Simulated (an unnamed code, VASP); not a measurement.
# TiO2 in VASP and in the unnamed code

The input INCAR:

```
ALGO     = Normal         # electronic algorithm
EDIFF    = 1E-7           # SCF threshold, eV
ENCUT    = 520            # plane-wave cutoff, eV
GGA      = CA             # functional
ISIF     = 2              # what is computed and relaxed
ISMEAR   = -1             # smearing method
KPAR     = 4            
LASPH    = T              # aspherical terms in the spheres
LCHARG   = T              # write CHGCAR
LREAL    = F              # projectors in reciprocal space
LVHAR    = T            
LWAVE    = F              # write WAVECAR
NBANDS   = 33             # bands
NELM     = 80             # most SCF steps
PREC     = Accurate       # precision mode
SIGMA    = 0.08           # smearing width, eV
```

KPOINTS

```
k-points
0
Gamma
  13 13 13
```

File POSCAR:

```
TiO2
1.0
   -1.9589950000      1.8638550000      4.7570000000
    1.8638550000     -1.9589950000      4.7570000000
    1.9211450000      1.9211450000     -4.7948500000
Ti O
2 4
Direct
    0.0000000000      0.0000000000      0.0000000000
    0.7500000000      0.2500000000      0.5000000000
    0.2066000000      0.2066000000      0.0000000000
    0.9566000000      0.4566000000      0.5000000000
    0.5434000000      0.0434000000      0.5000000000
    0.7934000000      0.7934000000      0.0000000000
```

Input for the unnamed code:

```yaml
crystal:
  lattice:
    - [-1.958995, 1.863855, 4.757]
    - [1.863855, -1.958995, 4.757]
    - [1.921145, 1.921145, -4.79485]
  atoms:
    - { symbol: Ti, position: [0.0, 0.0, 0.0] }
    - { symbol: Ti, position: [0.75, 0.25, 0.5] }
    - { symbol: O, position: [0.2066, 0.2066, 0.0] }
    - { symbol: O, position: [0.9566, 0.4566, 0.5] }
    - { symbol: O, position: [0.5434, 0.0434, 0.5] }
    - { symbol: O, position: [0.7934, 0.7934, 0.0] }
kpoints:
  mp_grid: { grid: [13, 13, 13] }
  band_path:
    path:
      - [0.0, 0.0, 0.0]
      - [-0.5, -0.5, 0.5]
      - [-0.9295842692, -0.0704157308, 0.5]
      - [-0.0704157308, 0.0704157308, -0.5]
      - [0.0, 0.0, -0.5]
      - [0.0, 0.0, 0.0]
      - [-0.5, 0.5, 0.0]
      - [-0.5, 0.0, 0.0]
      - [0.0, 0.0, 0.0]
    npoints: 5
scf:
  occupations: { method: fermi_dirac, width: 0.08 }
hamiltonian:
  xc: lda
  pseudopotentials: { kind: all_electron, lapw: { basis_error: 0.001 } }
output:
  forces: true
  stress: true
  eigenvalues: true
```

Change from the starting cell: equal xy, yz and zx shear strains of -2 %.

Alike in both runs: task single point; functional LDA; k mesh 13 × 13 × 13; occupations fermi-dirac, width 0.08 eV; no spin polarisation.

```csv
,VASP,unnamed code
version,VASP 6.6.1,unnamed code
potentials or method,"VASP PAW LDA potentials, release 64 (Ti_sv, O), cutoff 520 eV","all-electron LAPW, scalar-relativistic"
```

The unnamed code gave:

```
pressure (GPa)                                                : -5.7
traceless stress, the component that is largest in VASP (GPa) : 2.28
rms of the force components (eV/Å)                            : 0.099
```

Q: What did VASP give for the same quantities?

A: Pressure (GPa): -4.7; traceless stress, the component that is largest in VASP (GPa): 2.37; rms of the force components (eV/Å): 0.106.

LDA's correlation is that of Perdew and Zunger in VASP and of Perdew and Wang (1992) in the unnamed code. Atom by atom the forces differ by 0.015 eV/Å (rms over components). The unnamed code ran all-electron here, and VASP with PAW potentials.

Cost of the runs:

|  | VASP | unnamed code |
| --- | --- | --- |
| wall time | not given | 210 s |
| run on | 4 cores (one MPI rank each) | 2 threads |
| processor | virtual AMD Turin | Intel Xeon 6975P-C (Granite Rapids) |
| launch command | `mpirun -np 4 vasp_std > vasp.out` | `dft run input.yaml --threads 2 --pin off --max-ram 8192MiB --backend cpu --events-out ev --progress --plain --runs-dir out` |

Each time is that of a single run on a host shared with other jobs, which can slow it. A run may also have computed things that aren't shown. The unnamed code was a development build.
